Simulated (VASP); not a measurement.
# NaAl15N16 (a cell with a defect) in VASP: single point with PBE

Aim: the single point of NaAl15N16 (a cell with a defect) with PBE.

All numbers are computed with VASP 6.6.1; they aren't measurements. Logs are shortened: lines on timing, memory, paths and dates and some standing lists are left out, and cuts for length are marked.

**1. The cell of the first run**

The cell holds a defect, 32 atoms: a = 6.260 Å, b = 6.260 Å, c = 10.035 Å, α = 90.00°, β = 90.00°, γ = 120.00°.

**2. Single point, PBE**

File INCAR:

```
SYSTEM = NaAl15N16
ALGO = Normal
EDIFF = 1E-6
ENCUT = 520
GGA = PE
GGA_COMPAT = .FALSE.
ISIF = 2
ISMEAR = -1
LASPH = .TRUE.
LCHARG = .TRUE.
LELF = .TRUE.
LREAL = Auto
LVHAR = .TRUE.
LWAVE = .FALSE.
NBANDS = 88
NELM = 120
PREC = Accurate
SIGMA = 0.01
```

File KPOINTS:

```
k-points
0
G
  1 1 1
  0 0 0
```

File POSCAR:

```
NaAl15N16
1.0
    6.2595139128      0.0000000578      0.0000000000
   -3.1297570064      5.4208980350      0.0000000000
    0.0000000000      0.0000000000     10.0348065929
Al Na N
15 1 16
Direct
    0.3391228201      0.1589500247      0.2421809461
    0.3334656644      0.1658982653      0.7544221190
    0.1668017239      0.3318491468      0.9986704501
    0.3306369725      0.6661956184      0.2470165650
    0.1540160987      0.8202349815      0.5058481613
    0.3315733042      0.6658025295      0.7533730606
    0.1627290376      0.8306363506      0.9992318209
    0.8307763881      0.1668263142      0.2465996760
    0.6788871523      0.3461715288      0.5060312455
    0.8335477885      0.1680556888      0.7536493881
    0.6678571014      0.3364219054      0.9992637585
    0.8313807070      0.6671254321      0.2493889769
    0.6571003289      0.8405559593      0.5006905023
    0.8299957091      0.6698632055      0.7518756582
    0.6652728686      0.8336302343      1.0013308333
    0.1748650904      0.3202509262      0.4957145907
    0.3682082316      0.1317952641      0.4302742031
    0.1697559631      0.3275084609      0.1927411440
    0.3332042296      0.1653435550      0.9436850927
    0.1685061010      0.3312715331      0.7123165799
    0.3367486637      0.6992336993      0.4315541527
    0.1614129465      0.8260379549      0.1861930436
    0.3318189140      0.6686543400      0.9434629599
    0.1646439924      0.8314847077      0.6930827356
    0.7965487501      0.1604518587      0.4309993928
    0.6719020553      0.3372118623      0.1859446116
    0.8295414026      0.1672224980      0.9435855853
    0.6683435079      0.3352258663      0.6931496428
    0.8258225494      0.6739901134      0.4408326622
    0.6661483621      0.8307128812      0.1891901408
    0.8298213210      0.6693941265      0.9394034951
    0.6648506123      0.8348688797      0.6910127490
```

Potentials or basis: VASP PAW PBE potentials, release 64 (Al, Na_pv, N).

On the command line:

```sh
$ cat potpaw_PBE.64/Al/POTCAR potpaw_PBE.64/Na_pv/POTCAR potpaw_PBE.64/N/POTCAR > POTCAR
$ mpirun -np 1 vasp_gam > vasp.out
```

OUTCAR:

```text
SYSTEM = NaAl15N16
   EDIFF = 1E-6
   ENCUT = 520
   GGA = PE
   ISIF = 2
   ISMEAR = -1
   LASPH = .TRUE.
   LREAL = Auto
   NELM = 120
   PREC = Accurate

 ion  position               nearest neighbor table
   1  0.339  0.159  0.242-  22 1.89  26 1.89  18 1.90  17 1.91   7 3.02  11 3.02   8 3.05   4 3.06
                             3 3.08  12 3.13  12 3.13   4 3.20   8 3.21   5 3.22   9 3.23
   2  0.333  0.166  0.754-  20 1.84  19 1.90  24 1.91  28 1.92   3 3.04  11 3.05   7 3.06   9 3.12
                             5 3.12  10 3.12   6 3.12  14 3.13  14 3.13   6 3.14  10 3.14
   3  0.167  0.332  0.999-  19 1.89  23 1.91  27 1.91  18 1.95   2 3.04  10 3.05   6 3.06   1 3.08
                             4 3.08   8 3.08  11 3.12   7 3.12  15 3.13  15 3.13   7 3.13  11 3.14
   4  0.331  0.666  0.247-  21 1.86  22 1.89  30 1.91  18 1.92   1 3.06  15 3.06   7 3.07   3 3.08
                            13 3.10   8 3.13  12 3.13  12 3.13   8 3.13   5 3.16   1 3.20
   5  0.154  0.820  0.506-  21 1.82  24 1.88  17 1.89  29 1.90   9 2.97  14 3.03   6 3.07  16 3.07
                            13 3.09  12 3.11   2 3.12   4 3.16  13 3.18   1 3.22   9 3.29
   6  0.332  0.666  0.753-  20 1.86  24 1.90  23 1.91  32 1.91   3 3.06   7 3.06   5 3.07  15 3.08
                            13 3.09  14 3.11  10 3.12   2 3.12   2 3.14  10 3.14  14 3.15
   7  0.163  0.831  0.999-  22 1.88  23 1.88  19 1.90  31 1.90   1 3.02   2 3.06   6 3.06  14 3.07
                             4 3.07  12 3.09  11 3.10  15 3.12   3 3.12   3 3.13  15 3.14  11 3.16
   8  0.831  0.167  0.247-  25 1.86  26 1.89  30 1.91  18 1.92  15 3.05   1 3.05  11 3.07   3 3.08
                            13 3.10   4 3.13  12 3.13  12 3.13   4 3.13   9 3.16   1 3.21
   9  0.679  0.346  0.506-  25 1.82  28 1.88  17 1.88  29 1.90   5 2.97  14 3.03  10 3.07  16 3.08
                            13 3.10  12 3.11   2 3.12   8 3.16  13 3.17   1 3.23   5 3.29
  10  0.834  0.168  0.754-  20 1.86  28 1.90  27 1.91  32 1.91   3 3.05  11 3.06   9 3.07  15 3.08
                            13 3.10  14 3.11   6 3.12   2 3.12   2 3.14   6 3.14  14 3.15
  11  0.668  0.336  0.999-  26 1.87  27 1.88  19 1.90  31 1.90   1 3.02   2 3.05  10 3.06   8 3.07
                            14 3.07  12 3.08   7 3.10  15 3.12   3 3.12   3 3.14  15 3.14   7 3.16
  12  0.831  0.667  0.249-  30 1.88  22 1.90  26 1.90  29 1.92  15 3.07  11 3.08   7 3.09   9 3.11
                             5 3.11   4 3.13   8 3.13   8 3.13   1 3.13   4 3.13   1 3.13  13 3.15
  13  0.657  0.841  0.501-  21 1.87  25 1.87  32 1.91  29 1.91   5 3.09   6 3.09  10 3.10   9 3.10
                             4 3.10   8 3.10  14 3.13  12 3.15   9 3.17   5 3.18
  14  0.830  0.670  0.752-  31 1.88  32 1.89  28 1.91  24 1.91   9 3.03   5 3.03   7 3.07  11 3.07
                            15 3.07   6 3.11  10 3.11   2 3.13   2 3.13  13 3.13  10 3.15   6 3.15
  15  0.665  0.834  0.001-  30 1.89  31 1.89  23 1.90  27 1.90   8 3.05   4 3.06  14 3.07  12 3.07
                             6 3.08  10 3.08  11 3.12   7 3.12   3 3.13   3 3.13   7 3.14  11 3.14
  16  0.175  0.320  0.496-  25 2.16  21 2.16  17 2.17  20 2.18   5 3.07   9 3.08
  17  0.368  0.132  0.430-   9 1.88   5 1.89   1 1.91  16 2.17
  18  0.170  0.328  0.193-   1 1.90   4 1.92   8 1.92   3 1.95
  19  0.333  0.165  0.944-   3 1.89  11 1.90   7 1.90   2 1.90
  20  0.169  0.331  0.712-   2 1.84   6 1.86  10 1.86  16 2.18
  21  0.337  0.699  0.432-   5 1.82   4 1.86  13 1.87  16 2.16
  22  0.161  0.826  0.186-   7 1.88   4 1.89   1 1.89  12 1.90
[... 8 lines left out ...]
  31  0.830  0.669  0.939-  14 1.88  15 1.89   7 1.90  11 1.90
  32  0.665  0.835  0.691-  14 1.89  13 1.91   6 1.91  10 1.91

  LATTYP: Found a hexagonal cell.
 ALAT       =     6.2595139128
 C/A-ratio  =     1.6031287306

  Lattice vectors:

 A1 = (   6.2595139128,   0.0000000578,   0.0000000000)
 A2 = (  -3.1297570064,   5.4208980350,   0.0000000000)
 A3 = (   0.0000000000,   0.0000000000,  10.0348065929)

Analysis of symmetry for initial positions (statically):
=====================================================================
 Subroutine PRICEL returns:
 Original cell was already a primitive cell.

 Routine SETGRP: Setting up the symmetry group for a
 hexagonal supercell.

 Subroutine GETGRP returns: Found  1 space group operations
 (whereof  1 operations were pure point group operations)
 out of a pool of 24 trial point group operations.

The static configuration has the point symmetry C_1 .

Analysis of symmetry for dynamics (positions and initial velocities):
=====================================================================
 Subroutine PRICEL returns:
 Original cell was already a primitive cell.

 Routine SETGRP: Setting up the symmetry group for a
 hexagonal supercell.

 Subroutine GETGRP returns: Found  1 space group operations
 (whereof  1 operations were pure point group operations)
 out of a pool of 24 trial point group operations.

The dynamic configuration has the point symmetry C_1 .

 Subroutine INISYM returns: Found  1 space group operations
 (whereof  1 operations are pure point group operations),
 and found     1 'primitive' translations

----------------------------------------------------------------------------------------

                                     Primitive cell

  volume of cell :     340.5029

  direct lattice vectors                    reciprocal lattice vectors
     6.259513913  0.000000058  0.000000000     0.159756813  0.092235641  0.000000000
    -3.129757006  5.420898035  0.000000000    -0.000000002  0.184471279  0.000000000
     0.000000000  0.000000000 10.034806593     0.000000000  0.000000000  0.099653141

  length of vectors
     6.259513913  6.259513913 10.034806593     0.184471279  0.184471279  0.099653141

  position of ions in fractional coordinates (direct lattice)
     0.339122820  0.158950025  0.242180946
     0.333465664  0.165898265  0.754422119
     0.166801724  0.331849147  0.998670450
     0.330636973  0.666195618  0.247016565
     0.154016099  0.820234982  0.505848161
     0.331573304  0.665802529  0.753373061
[... 24 lines left out ...]
     0.829821321  0.669394127  0.939403495
     0.664850612  0.834868880  0.691012749

  ion indices of the primitive-cell ions
   primitive index   ion index
                 1           1
                 2           2
                 3           3
                 4           4
                 5           5
                 6           6
[... 24 lines left out ...]
                31          31
                32          32

----------------------------------------------------------------------------------------

 KPOINTS: k-points

Automatic generation of k-mesh.
 Grid dimensions read from file:
 generate k-points for:    1    1    1

 Generating k-lattice:

  Cartesian coordinates                     Fractional coordinates (reciprocal lattice)
     0.159756813  0.092235641  0.000000000     1.000000000 -0.000000000  0.000000000
    -0.000000002  0.184471279  0.000000000     0.000000000  1.000000000  0.000000000
     0.000000000  0.000000000  0.099653141     0.000000000  0.000000000  1.000000000

  Length of vectors
     0.184471279  0.184471279  0.099653141

  Shift w.r.t. Gamma in fractional coordinates (k-lattice)
     0.000000000  0.000000000  0.000000000

 Subroutine IBZKPT returns following result:
 ===========================================

 Found      1 irreducible k-points:

 Following reciprocal coordinates:
            Coordinates               Weight
  0.000000  0.000000  0.000000      1.000000
   k-points           NKPTS =      1   k-points in BZ     NKDIM =      1   number of bands    NBANDS=     88
   number of dos      NEDOS =    301   number of ions     NIONS =     32
   total plane-waves  NPLWV = 184320
   dimension x,y,z NGX =    48 NGY =   48 NGZ =   80
   dimension x,y,z NGXF=    96 NGYF=   96 NGZF=  160
   ions per type =              15   1  16
   NGX,Y,Z   is equivalent  to a cutoff of  12.75, 12.75, 13.25 a.u.
   NGXF,Y,Z  is equivalent  to a cutoff of  25.50, 25.50, 26.51 a.u.
 SYSTEM =  NaAl15N16
   PREC   = accura    normal or accurate (medium, high low for compatibility)
   ISTART =      0    job   : 0-new  1-cont  2-samecut
   ICHARG =      2    charge: 1-file 2-atom 10-const
   ISPIN  =      1    spin polarized calculation?
   LNONCOLLINEAR =      F non collinear calculations
   LSORBIT =      F    spin-orbit coupling
   LASPH  =      T    aspherical Exc in radial PAW
   ENCUT  =  520.0 eV  38.22 Ry    6.18 a.u.  11.64 11.64 18.66*2*pi/ulx,y,z
   NELM   =    120;   NELMIN=  2; NELMDL= -5     # of ELM steps
   EDIFF  = 0.1E-05   stopping-criterion for ELM
   LREAL  =      T    real-space projection
   EDIFFG = 0.1E-04   stopping-criterion for IOM
   NSW    =      0    number of steps for IOM
   IBRION =     -1    ionic relax: 0-MD 1-quasi-New 2-CG
   NFREE  =      0    steps in history (QN), initial steepest desc. (CG)
   ISIF   =      2    stress and relaxation
   ISYM   =      2    0-nonsym 1-usesym 2-fastsym
   POTIM  = 0.5000    time-step for ionic-motion
   TEBEG  =    0.0;   TEEND  =   0.0 temperature during run
   PSTRESS=    0.0 pullay stress
   NELECT =     132.0000    total number of electrons
   NUPDOWN=      -1.0000    fix difference up-down
   EMIN   =  10.00;   EMAX   =-10.00  energy-range for DOS
   EFERMI =   0.00;   METHOD = LEGACY
   ISMEAR =    -1;   SIGMA  =   0.01  broadening in eV -4-tet -1-fermi 0-gaus
   EFERMI_NEDOS =   21; number of points for ismear=-14 and -15
   IALGO  =     38    algorithm
   IMIX   =      4    mixing-type and parameters
     AMIX     =   0.40;   BMIX     =  1.00
     AMIX_MAG =   1.60;   BMIX_MAG =  1.00
  volume/ion in A,a.u.               =      10.64        71.81
  Fermi-wavevector in a.u.,A,eV,Ry     =   1.193693  2.255752 19.386971  1.424902
  Thomas-Fermi vector in A             =   2.329701
   LORBIT       =      0    0 simple, 1 ext, 2 COOP (PROOUT), +10 PAW based schemes
   GGA     = PE    functional components
[... 5 lines left out ...]
 non-spin polarized calculation
  energy-cutoff  :      520.00
  volume of cell :      340.50
 maximum number of plane-waves:      4582
 NGX is ok and might be reduce to    48

 number of electron     132.0000009 magnetization

 Free energy of the ion-electron system (eV)
  ---------------------------------------------------
  ext. energy  EPLUGINS =         0.00000000
  ---------------------------------------------------
  free energy    TOTEN  =      -219.70502643 eV

  energy without entropy =     -219.68965415  energy(sigma->0) =     -219.69734029

 E-fermi :   6.2496     XC(G=0): -10.7294

 val. band max:        6.2304994172   @ k =   0.0000   0.0000   0.0000
 cond. band min:       6.2687123313   @ k =   0.0000   0.0000   0.0000
 fundamental gap:      0.0382129140
 Fermi energy:         6.2496058788

 k-point     1 :       0.0000    0.0000    0.0000
  band No.  band energies     occupation
      1     -15.6328      2.00000
      2     -15.6126      2.00000
      3     -15.5567      2.00000
      4      -9.2428      2.00000
      5      -8.4462      2.00000
      6      -8.2972      2.00000
[... 70 lines left out ...]
     77      11.5990      0.00000
     78      11.7227      0.00000
 [bands above 78 left out]

------------------------ aborting loop because EDIFF is reached ----------------------------------------

  FORCE on cell =-STRESS in cart. coord.  units (eV):
  Direction    XX          YY          ZZ          XY          YZ          ZX
  --------------------------------------------------------------------------------------
  -------------------------------------------------------------------------------------
  Total       17.8915153     18.1518723     -0.4231129      0.0210679      1.0955985     -1.6767351
  in kB       84.1854137     85.4104784     -1.9908842      0.0991315      5.1551483     -7.8895855
  external PRESSURE =      55.8683360 kB  Pullay stress =       0.0000000 kB

 VOLUME and BASIS-vectors are now :
 -----------------------------------------------------------------------------
  energy-cutoff  :      520.00
  volume of cell :      340.50
      direct lattice vectors                 reciprocal lattice vectors
     6.259513913  0.000000058  0.000000000     0.159756813  0.092235641  0.000000000
    -3.129757006  5.420898035  0.000000000    -0.000000002  0.184471279  0.000000000
     0.000000000  0.000000000 10.034806593     0.000000000  0.000000000  0.099653141

 POSITION                                       TOTAL-FORCE (eV/Angst)
 -----------------------------------------------------------------------------------
      1.62527      0.86165      2.43024         0.143722     -0.067341     -0.409033
      1.56811      0.89932      7.57048        -0.160375      0.103194     -0.370273
      0.00549      1.79892     10.02146        -0.244718      0.128265     -0.721820
     -0.01540      3.61138      2.47876         0.273954     -0.000933     -0.735389
     -1.60307      4.44641      5.07609        -0.210551      0.348382     -0.117417
     -0.00831      3.60925      7.55995         0.093967     -0.475143     -0.294361
[... 24 lines left out ...]
      3.09924      3.62872      9.42673         0.102373     -0.052902      0.315367
      1.54870      4.52574      6.93418        -0.313234      0.178310      0.024812
 -----------------------------------------------------------------------------------
    total drift:                               -0.004055      0.001202      0.016353

  FREE ENERGIE OF THE ION-ELECTRON SYSTEM (eV)
  ---------------------------------------------------
  free  energy   TOTEN  =      -219.7050264312 eV

  energy  without entropy=     -219.6896541481  energy(sigma->0) =     -219.69734029
```

Wall time 2.9 min (1 thread of Intel Xeon 8481C, shared host); peak memory 0.42 GiB.

What came out:

```yaml
Free_energy: -219.7050 eV
Pressure: 5.6 GPa
Largest_force: 1.526 eV/Å
```

Forces on the atoms (eV/Å):
```
Al   0.144 -0.067 -0.409
Al  -0.160  0.103 -0.370
Al  -0.245  0.128 -0.722
Al   0.274 -0.001 -0.735
Al  -0.211  0.348 -0.117
Al   0.094 -0.475 -0.294
Al   0.025  0.060 -0.512
Al   0.139 -0.237 -0.767
Al  -0.388 -0.012 -0.126
Al   0.476  0.154 -0.321
Al  -0.040 -0.052 -0.531
Al   0.048 -0.037 -0.606
Al   0.127 -0.095 -0.123
Al   0.157 -0.092 -0.380
Al  -0.248  0.119 -0.511
Na  -0.018  0.020 -0.225
N    0.274 -0.161 -0.215
N   -0.169  0.086  0.594
N    0.276 -0.156  0.548
N   -0.335  0.151  1.481
N    0.538  0.191  0.188
N   -0.181  0.121  0.433
N    0.173 -0.033  0.534
N   -0.148  0.055  0.226
N    0.035 -0.519  0.210
N   -0.172  0.089  0.456
N    0.164 -0.142  0.542
N   -0.135  0.091  0.230
N   -0.054  0.049  0.675
N   -0.231  0.184  0.509
N    0.102 -0.053  0.315
N   -0.313  0.178  0.025
```

Stress tensor (GPa, compression positive):
```
 8.42  0.01 -0.79
 0.01  8.54  0.52
-0.79  0.52 -0.20
```

Caveat: the k points lie up to 1.16 Å⁻¹ apart, too coarse for converged energies, forces and pressures.
